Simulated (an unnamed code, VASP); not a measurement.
**IO in VASP and in the unnamed code**

Contents of INCAR:

```
  PREC = Accurate
  ENCUT = 600
  EDIFF = 1E-6
  ISMEAR = -1
  SIGMA = 0.1
  LREAL = False
  LASPH = True
  NELM = 120
  ALGO = Normal
  ISIF = 2
  LWAVE = False
  LCHARG = False
  GGA = PE
  NBANDS = 14
  GGA_COMPAT = False
```

Contents of KPOINTS:

```
Automatic mesh
0
Gamma
  5 5 5
```

Contents of POSCAR:

```
IO
1.0
    3.8700920000      0.0000000000      0.0000000000
    0.0000000000      3.8700920000      0.0000000000
    0.0000000000      0.0000000000      3.8700920000
O I
1 1
Direct
    0.0000000000      0.0000000000      0.0000000000
    0.5000000000      0.5000000000      0.5000000000
```

Input for the unnamed code:

```yaml
crystal:
  lattice:
    - [3.870092, 0.0, 0.0]
    - [0.0, 3.870092, 0.0]
    - [0.0, 0.0, 3.870092]
  atoms:
    - { symbol: O, position: [0.0, 0.0, 0.0] }
    - { symbol: I, position: [0.5, 0.5, 0.5] }
  symmetry: { tolerance: 0.0003 }
kpoints:
  mp_grid: { grid: [5, 5, 5], shift: [0, 0, 0] }
magnetization:
  spin_polarized: false
scf:
  occupations: { method: fermi_dirac }
  initial_density: { chi_scale: 0.1 }
hamiltonian:
  pseudopotentials: { kind: paw }
  xc: pbe
basis:
  ecutwfc: 420
output:
  forces: true
  stress: true
  eigenvalues: true
```

Alike in both runs: task single point; functional PBE; k mesh 5 × 5 × 5; no spin polarisation.

```csv
,VASP,unnamed code
version,VASP 6.6.1,unnamed code
potentials or method,"VASP PAW PBE potentials, release 64 (O, I), cutoff 600 eV",PAW plane waves
occupations,"fermi-dirac, width 0.1 eV",fermi-dirac
valence electrons in the cell,13,23
```

|  | VASP | unnamed code | unnamed code less VASP |
| --- | --- | --- | --- |
| gap on the k mesh at the Fermi level (eV) | none | none | - |
| pressure (GPa) | -9.2 | -9.2 | +0.06 |

A gap of «none» marks a metal or a gap that the smearing closes. VASP's potentials hold 13 valence electrons a cell and the unnamed code's 23, so a difference there can come from the potentials and not from the codes.

Spin-orbit coupling is off throughout.

Time and hardware:

|  | VASP | unnamed code |
| --- | --- | --- |
| wall time | not given | 0.63 s |
| run on | 1 core | 1 thread |
| processor | Intel Xeon 6975P-C (Granite Rapids) | Intel Xeon 6975P-C (Granite Rapids) |
| launch command | `mpirun -np 1 vasp_std > vasp.out` | `dft run input.yaml --threads 1 --pin off --max-ram 2560MiB --backend cpu --events-out ev --progress --plain --runs-dir out` |

Each run was timed once on a shared host, so it is rough. A time includes anything else that the run computed. The unnamed code was a development build. These times show the scale of the cost.
